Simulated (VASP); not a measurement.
# MoS2 in VASP: single point with PBE+D3(BJ)

Aim: the single point of MoS2 with PBE+D3(BJ).

Everything below comes from runs of VASP 6.6.1. Logs are shortened: lines on timing, memory, paths and dates and some standing lists are left out, and cuts for length are marked.

**1. The cell of the first run**

The cell holds a slab with vacuum, 6 atoms: a = 3.154 Å, b = 3.154 Å, c = 23.770 Å, α = 90.00°, β = 90.00°, γ = 120.00°.

**2. Single point, PBE+D3(BJ) (layers slid over each other, then relaxed in part)**

Contents of INCAR:

```
PREC = Accurate
ENCUT = 400
EDIFF = 1E-6
ISMEAR = 0
SIGMA = 0.05
LREAL = False
LASPH = True
NELM = 120
ALGO = Normal
ISIF = 2
LWAVE = False
LCHARG = False
LDIPOL = True
IDIPOL = 3
DIPOL = 0.5 0.5 0.385
GGA = PE
IVDW = 12
NBANDS = 35
GGA_COMPAT = False
NELMDL = -8
```

Contents of KPOINTS:

```
regular mesh
0
Gamma
  9 9 1
```

Contents of POSCAR:

```
MoS2
1.0
    3.1540358824      0.0000000000      0.0000000000
   -1.5770179412      2.7314751986      0.0000000000
    0.0000000000      0.0000000000     23.7698271232
Mo S
2 4
Direct
    0.0000000000      0.0000000000      0.2552434615
    1.1666666667      1.6666666667      0.5144153810
    0.3333333333      0.6666666667      0.3210823829
    0.3333333333      0.6666666667      0.1893156385
    0.8333333333      1.0000000000      0.5803430685
    0.8333333333      1.0000000000      0.4485768683
```

Potentials or basis: VASP PAW PBE potentials, release 64 (Mo_sv, S).

The run is started by

```sh
cat potpaw_PBE.64/Mo_sv/POTCAR potpaw_PBE.64/S/POTCAR > POTCAR
mpirun -np 1 vasp_std > vasp.out
```

OUTCAR:

```text
PREC = Accurate
   ENCUT = 400
   EDIFF = 1E-6
   ISMEAR = 0
   LREAL = False
   LASPH = True
   NELM = 120
   ISIF = 2
   GGA = PE
   IVDW = 12
   NELMDL = -8
 IVDW          = 12

 ion  position               nearest neighbor table
   1  0.000  0.000  0.255-   3 2.40   3 2.40   3 2.40   4 2.40   4 2.40   4 2.40
   2  0.167  0.667  0.514-   6 2.40   6 2.40   6 2.40   5 2.40   5 2.40   5 2.40
   3  0.333  0.667  0.321-   1 2.40   1 2.40   1 2.40
   4  0.333  0.667  0.189-   1 2.40   1 2.40   1 2.40
   5  0.833  0.000  0.580-   2 2.40   2 2.40   2 2.40
   6  0.833  0.000  0.449-   2 2.40   2 2.40   2 2.40

  LATTYP: Found a hexagonal cell.
 ALAT       =     3.1540358824
 C/A-ratio  =     7.5363210849

  Lattice vectors:

 A1 = (   3.1540358824,   0.0000000000,   0.0000000000)
 A2 = (  -1.5770179412,   2.7314751986,   0.0000000000)
 A3 = (   0.0000000000,   0.0000000000,  23.7698271232)

Analysis of symmetry for initial positions (statically):
=====================================================================
 Subroutine PRICEL returns:
 Original cell was already a primitive cell.

 Routine SETGRP: Setting up the symmetry group for a
 hexagonal supercell.

 Subroutine GETGRP returns: Found  2 space group operations
 (whereof  1 operations were pure point group operations)
 out of a pool of 24 trial point group operations.

The static configuration has the point symmetry C_1 .
 The point group associated with its full space group is S_2 .

Analysis of symmetry for dynamics (positions and initial velocities):
=====================================================================
 Subroutine PRICEL returns:
 Original cell was already a primitive cell.

 Routine SETGRP: Setting up the symmetry group for a
 hexagonal supercell.

 Subroutine GETGRP returns: Found  2 space group operations
 (whereof  1 operations were pure point group operations)
 out of a pool of 24 trial point group operations.

The dynamic configuration has the point symmetry C_1 .
 The point group associated with its full space group is S_2 .

 Subroutine INISYM returns: Found  2 space group operations
 (whereof  1 operations are pure point group operations),
 and found     1 'primitive' translations

----------------------------------------------------------------------------------------

                                     Primitive cell

  volume of cell :     204.7811

  direct lattice vectors                    reciprocal lattice vectors
     3.154035882  0.000000000  0.000000000     0.317054097  0.183051269  0.000000000
    -1.577017941  2.731475199  0.000000000     0.000000000  0.366102537  0.000000000
     0.000000000  0.000000000 23.769827123     0.000000000  0.000000000  0.042070142

  length of vectors
     3.154035882  3.154035882 23.769827123     0.366102537  0.366102537  0.042070142

  position of ions in fractional coordinates (direct lattice)
     0.000000000  0.000000000  0.255243462
     0.166666667  0.666666667  0.514415381
     0.333333333  0.666666667  0.321082383
     0.333333333  0.666666667  0.189315638
     0.833333333  0.000000000  0.580343068
     0.833333333  0.000000000  0.448576868

  ion indices of the primitive-cell ions
   primitive index   ion index
                 1           1
                 2           2
                 3           3
                 4           4
                 5           5
                 6           6

----------------------------------------------------------------------------------------

 KPOINTS: regular mesh

Automatic generation of k-mesh.
 Grid dimensions read from file:
 generate k-points for:    9    9    1

 Generating k-lattice:

  Cartesian coordinates                     Fractional coordinates (reciprocal lattice)
     0.035228233  0.020339030  0.000000000     0.111111111  0.000000000  0.000000000
     0.000000000  0.040678060  0.000000000     0.000000000  0.111111111  0.000000000
     0.000000000  0.000000000  0.042070142     0.000000000  0.000000000  1.000000000

  Length of vectors
     0.040678060  0.040678060  0.042070142

  Shift w.r.t. Gamma in fractional coordinates (k-lattice)
     0.000000000  0.000000000  0.000000000

 Subroutine IBZKPT returns following result:
 ===========================================

 Found     41 irreducible k-points:

 Following reciprocal coordinates:
            Coordinates               Weight
  0.000000  0.000000  0.000000      1.000000
  0.111111  0.000000  0.000000      2.000000
  0.000000  0.111111  0.000000      2.000000
 -0.111111  0.111111  0.000000      2.000000
  0.222222  0.000000  0.000000      2.000000
  0.000000  0.222222  0.000000      2.000000
[... 16 lines left out ...]
  0.333333  0.111111  0.000000      2.000000
 -0.111111  0.444444  0.000000      2.000000
 [... further k-points ...]
   k-points           NKPTS =     41   k-points in BZ     NKDIM =     41   number of bands    NBANDS=     35
   number of dos      NEDOS =    301   number of ions     NIONS =      6
   total plane-waves  NPLWV =  92160
   dimension x,y,z NGX =    24 NGY =   24 NGZ =  160
   dimension x,y,z NGXF=    48 NGYF=   48 NGZF=  320
   ions per type =               2   4
   NGX,Y,Z   is equivalent  to a cutoff of  12.65, 12.65, 11.19 a.u.
   NGXF,Y,Z  is equivalent  to a cutoff of  25.30, 25.30, 22.38 a.u.
 SYSTEM =  unknown system
   PREC   = accura    normal or accurate (medium, high low for compatibility)
   ISTART =      0    job   : 0-new  1-cont  2-samecut
   ICHARG =      2    charge: 1-file 2-atom 10-const
   ISPIN  =      1    spin polarized calculation?
   LNONCOLLINEAR =      F non collinear calculations
   LSORBIT =      F    spin-orbit coupling
   LASPH  =      T    aspherical Exc in radial PAW
   ENCUT  =  400.0 eV  29.40 Ry    5.42 a.u.   5.14  5.14 38.76*2*pi/ulx,y,z
   NELM   =    120;   NELMIN=  2; NELMDL= -8     # of ELM steps
   EDIFF  = 0.1E-05   stopping-criterion for ELM
   LREAL  =      F    real-space projection
   EDIFFG = 0.1E-04   stopping-criterion for IOM
   NSW    =      0    number of steps for IOM
   IBRION =     -1    ionic relax: 0-MD 1-quasi-New 2-CG
   NFREE  =      0    steps in history (QN), initial steepest desc. (CG)
   ISIF   =      2    stress and relaxation
   ISYM   =      2    0-nonsym 1-usesym 2-fastsym
   POTIM  = 0.5000    time-step for ionic-motion
   TEBEG  =    0.0;   TEEND  =   0.0 temperature during run
   PSTRESS=    0.0 pullay stress
   NELECT =      52.0000    total number of electrons
   NUPDOWN=      -1.0000    fix difference up-down
   EMIN   =  10.00;   EMAX   =-10.00  energy-range for DOS
   EFERMI =   0.00;   METHOD = LEGACY
   ISMEAR =     0;   SIGMA  =   0.05  broadening in eV -4-tet -1-fermi 0-gaus
   EFERMI_NEDOS =   21; number of points for ismear=-14 and -15
   IALGO  =     38    algorithm
   IMIX   =      4    mixing-type and parameters
     AMIX     =   0.40;   BMIX     =  1.00
     AMIX_MAG =   1.60;   BMIX_MAG =  1.00
  volume/ion in A,a.u.               =      34.13       230.32
  Fermi-wavevector in a.u.,A,eV,Ry     =   1.036683  1.959047 14.622339  1.074712
  Thomas-Fermi vector in A             =   2.171085
   LORBIT       =      0    0 simple, 1 ext, 2 COOP (PROOUT), +10 PAW based schemes
   GGA     = PE    functional components
   LHFCALC =     F    Hartree Fock is set to
   AEXX    =    0.0000 exact exchange contribution
   IVDW    =    12    specifies the selected vdW correction
   LEPSILON=     F    determine dielectric tensor
   LRPA    =     F    only Hartree local field effects (RPA)
 non-spin polarized calculation
 Gauss-broadening in eV      SIGMA  =   0.05
  energy-cutoff  :      400.00
  volume of cell :      204.78
 maximum number of plane-waves:      3743
 NGX is ok and might be reduce to    24
   NGX = 11   NGY = 11   NGZ = 77

 dipolmoment           0.000000      0.000000      0.000007 electrons x Angstroem

 number of electron      52.0000003 magnetization

 dipolmoment           0.000000      0.000000     -0.000044 electrons x Angstroem

 Free energy of the ion-electron system (eV)
  ---------------------------------------------------
  ext. energy  EPLUGINS =         0.00000000
  ---------------------------------------------------
  free energy    TOTEN  =       -43.61828160 eV

  energy without entropy =      -43.61828160  energy(sigma->0) =      -43.61828160

 E-fermi :   1.5143     XC(G=0):  -6.0606

 val. band max:        1.2005286474   @ k =   0.0000   0.0000   0.0000
 cond. band min:       2.5367200787   @ k =   0.3333   0.3333   0.0000
 fundamental gap:      1.3361914313
 Fermi energy:         1.5142677064

 k-point     1 :       0.0000    0.0000    0.0000
  band No.  band energies     occupation
      1     -60.0664      2.00000
      2     -60.0651      2.00000
      3     -34.2307      2.00000
      4     -34.2294      2.00000
      5     -33.9920      2.00000
      6     -33.9917      2.00000
[... 27 lines left out ...]
     34       3.8893      0.00000
     35       6.1630      0.00000

 k-point     2 :       0.1111    0.0000    0.0000
  band No.  band energies     occupation
      1     -60.0615      2.00000
      2     -60.0602      2.00000
      3     -34.2212      2.00000
      4     -34.2199      2.00000
      5     -34.0404      2.00000
      6     -34.0390      2.00000
[... 27 lines left out ...]
     34       3.9226      0.00000
     35       6.4354      0.00000

 k-point     3 :       0.0000    0.1111    0.0000
  band No.  band energies     occupation
      1     -60.0615      2.00000
      2     -60.0602      2.00000
      3     -34.2212      2.00000
      4     -34.2199      2.00000
      5     -34.0404      2.00000
      6     -34.0391      2.00000
[... 27 lines left out ...]
     34       3.9128      0.00000
     35       6.4352      0.00000
[... 723 lines left out ...]
 k-point    23 :       0.3333    0.1111    0.0000
  band No.  band energies     occupation
      1     -60.0276      2.00000
      2     -60.0263      2.00000
      3     -34.3434      2.00000
      4     -34.3421      2.00000
      5     -34.1550      2.00000
      6     -34.1537      2.00000
[... 27 lines left out ...]
     34       5.2949      0.00000
     35       7.8278      0.00000

 k-point    24 :      -0.1111    0.4444    0.0000
  band No.  band energies     occupation
      1     -60.0276      2.00000
      2     -60.0263      2.00000
      3     -34.3435      2.00000
      4     -34.3422      2.00000
      5     -34.1550      2.00000
      6     -34.1537      2.00000
[... 27 lines left out ...]
     34       5.3387      0.00000
     35       7.8627      0.00000

 [... further k-points ...]

------------------------ aborting loop because EDIFF is reached ----------------------------------------

 vacuum level on the upper side and lower side of the slab       (xc-potential included)        -0.125        -0.124

 Edisp (eV)   -2.23090

 E8    (eV) :    -0.9310

  FORCE on cell =-STRESS in cart. coord.  units (eV):
  Direction    XX          YY          ZZ          XY          YZ          ZX
  --------------------------------------------------------------------------------------
  -------------------------------------------------------------------------------------
  Total      -0.39854    -0.34918    -0.32266     0.04238     0.11202     0.23599
  in kB      -3.11814    -2.73196    -2.52448     0.33161     0.87639     1.84632
  external pressure =       -2.79 kB  Pullay stress =        0.00 kB

 VOLUME and BASIS-vectors are now :
 -----------------------------------------------------------------------------
  energy-cutoff  :      400.00
  volume of cell :      204.78
      direct lattice vectors                 reciprocal lattice vectors
     3.154035882  0.000000000  0.000000000     0.317054097  0.183051269  0.000000000
    -1.577017941  2.731475199  0.000000000     0.000000000  0.366102537  0.000000000
     0.000000000  0.000000000 23.769827123     0.000000000  0.000000000  0.042070142

 POSITION                                       TOTAL-FORCE (eV/Angst)
 -----------------------------------------------------------------------------------
      0.00000      0.00000      6.06709        -0.025187     -0.006147     -0.000609
     -0.52567      1.82098     12.22756         0.025187      0.006147      0.000609
     -0.00000      1.82098      7.63207        -0.042964     -0.024203     -0.010707
     -0.00000      1.82098      4.50000         0.005314     -0.000091      0.009947
      2.62836      0.00000     13.79465        -0.005314      0.000091     -0.009947
      2.62836      0.00000     10.66259         0.042964      0.024203      0.010707
 -----------------------------------------------------------------------------------
    total drift:                                0.000009      0.000007     -0.006455

  FREE ENERGIE OF THE ION-ELECTRON SYSTEM (eV)
  ---------------------------------------------------
  free  energy   TOTEN  =       -45.8491805397 eV

  energy  without entropy=      -45.8491805397  energy(sigma->0) =      -45.84918054

 vacuum level on the upper side and lower side of the slab         6.561         6.562
```

It took 10 min on 1 thread of Intel Xeon 8259CL, shared host; peak memory 0.38 GiB.

What came out:

- Free energy: -45.8492 eV
- Largest force: 0.050 eV/Å
- Band gap on the k mesh: 1.34 eV (least direct gap 1.75 eV)
- Dispersion energy per atom: -0.372 eV

Forces on the atoms (eV/Å):
```
Mo  -0.025 -0.006 -0.001
Mo   0.025  0.006  0.001
S   -0.043 -0.024 -0.011
S    0.005  0.000  0.010
S   -0.005  0.000 -0.010
S    0.043  0.024  0.011
```

Levels at points of the mesh, in eV from the valence-band top:
```csv
k point,band 23,band 24,band 25,band 26,band 27,band 28,band 29,band 30
"(0.00, 0.00, 0.00)",-1.89,-1.77,-0.71,0.00,2.35,2.37,2.41,2.42
```

Caveat: the cell differs from its parent crystal (layers slid over each other, then relaxed in part).
